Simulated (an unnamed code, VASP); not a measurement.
**Two plane-wave programs on Sn3Te2O**

```
Sn Te O
1.0
     5.91316    0.00000    0.00000
    -2.95658    5.12095    0.00000
     0.00000    0.00000    5.92770
Sn Te O
3 2 1
Direct
  0.50000 0.00000 0.50000
  0.00000 0.50000 0.50000
  0.50000 0.50000 0.50000
  0.33333 0.66667 0.00000
  0.66667 0.33333 0.00000
  0.00000 0.00000 0.50000
```

Alike in both runs: functional PBE; k mesh 6 × 6 × 6; occupations gaussian, width 0.1 eV; no spin polarisation.

The unnamed code relaxed the structure, and its values are those at the end. VASP's run is a single point on that final structure, the one shown.

|  | VASP | unnamed code |
| --- | --- | --- |
| version | VASP 6.6.1 | unnamed code |
| potentials or method | VASP PAW PBE potentials, release 64 (Sn_d, Te, O) | scalar-relativistic, plane waves, PAW |
| plane-wave cutoff (eV) | 520 | 420 |
| valence electrons in the cell | 60 | 80 |

VASP gave:

| Item | Value |
| --- | --- |
| gap on the k mesh at the Fermi level (eV) | none |
| pressure (GPa) | -0.1 |

Task: Estimate the unnamed code's values.

Result: gap on the k mesh at the Fermi level (eV): none; pressure (GPa): 0.0.

A gap of «none» marks a metal or a gap that the smearing closes. VASP's potentials hold 60 valence electrons a cell and the unnamed code's 80, so a difference there can come from the potentials and not from the codes.

Spin-orbit coupling is off throughout.

Cost of the runs:

|  | unnamed code | VASP |
| --- | --- | --- |
| wall time | 213 s | not given |
| run on | 1 thread | 1 core |
| processor | Intel Xeon at 2.5 GHz (Skylake/Cascade Lake) | Intel Xeon Platinum 8559C (Emerald Rapids) |
| launch command | `dft run input.yaml --threads 1 --pin off --max-ram 2560MiB --backend cpu --events-out ev --progress --plain --runs-dir out` | `mpirun -np 1 vasp_std > vasp.out` |

Each time is that of a single run on a shared host, so it is rough. The unnamed code's time covers its whole relaxation, of 7 steps. The unnamed code was a development build. These times show the scale of the cost.
